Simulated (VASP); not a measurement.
CaCu3C2: single point with PBE

The system is CaCu3C2.

```
Ca Cu C
1.0
     2.87011    0.00000    0.00000
     0.00000    2.87011    0.00000
     0.00000    0.00000    9.27607
Ca Cu C
1 3 2
Direct
  0.50000 0.50000 0.50000
  0.00000 0.00000 0.00000
  0.00000 0.00000 0.74444
  0.00000 0.00000 0.25556
  0.50000 0.50000 0.79722
  0.50000 0.50000 0.20278
```

The cell was generated, and may not be a known phase.

| Quantity | Value |
| --- | --- |
| Program | VASP 6.6.1 |
| Task | single point |
| Functional | PBE |
| Potentials or basis | VASP PAW PBE potentials, release 64 (Ca_sv, Cu, C) |
| Cutoff | 520 eV |
| k mesh | 14 × 14 × 4 |
| Occupations | gaussian, width 0.1 eV |
| Spin | no spin polarisation |

```
Pressure               : 0.5 GPa
Largest force          : 0.030 eV/Å
Band gap on the k mesh : zero (an odd number of electrons rules out a gap without spin polarisation)
```

Forces in eV/Å, atoms in the order of the input:
```
Ca   0.000  0.000  0.000
Cu   0.000  0.000  0.000
Cu   0.000  0.000 -0.022
Cu   0.000  0.000  0.022
C    0.000  0.000  0.030
C    0.000  0.000 -0.030
```

Stress tensor (GPa, compression positive):
```
0.59 0.00 0.00
0.00 0.59 0.00
0.00 0.00 0.20
```

Levels at points of the mesh, in eV from the Fermi level:
```
           k point  band 21  band 22  band 23  band 24  band 25  band 26  band 27  band 28  band 29  band 30
(0.00, 0.00, 0.00)    -2.10    -2.10    -1.80    -0.65     0.40     0.40     0.54     0.54     0.97     1.74
(0.50, 0.00, 0.00)    -2.13    -2.01    -1.65    -1.64    -0.35     0.10     0.29     1.10     3.07     3.11
(0.50, 0.50, 0.00)    -2.21    -1.98    -1.98    -1.61    -1.56    -1.36     0.41     0.79     2.62     2.63
(0.00, 0.00, 0.50)    -2.10    -2.10    -1.80    -0.45     0.32     0.32     0.62     0.62     0.97     1.50
(0.50, 0.00, 0.50)    -2.13    -2.02    -1.81    -1.55    -0.54    -0.02     0.60     1.15     3.09     3.10
(0.50, 0.50, 0.50)    -2.11    -1.92    -1.92    -1.61    -1.56    -1.41     0.31     0.84     2.33     2.52
```

Run time: 8.2 min on 1 thread of Intel(R) Xeon(R) Platinum 8259CL CPU @ 2.50GHz (Skylake/Cascade Lake), with other jobs on the host, peak memory 0.38 GiB.
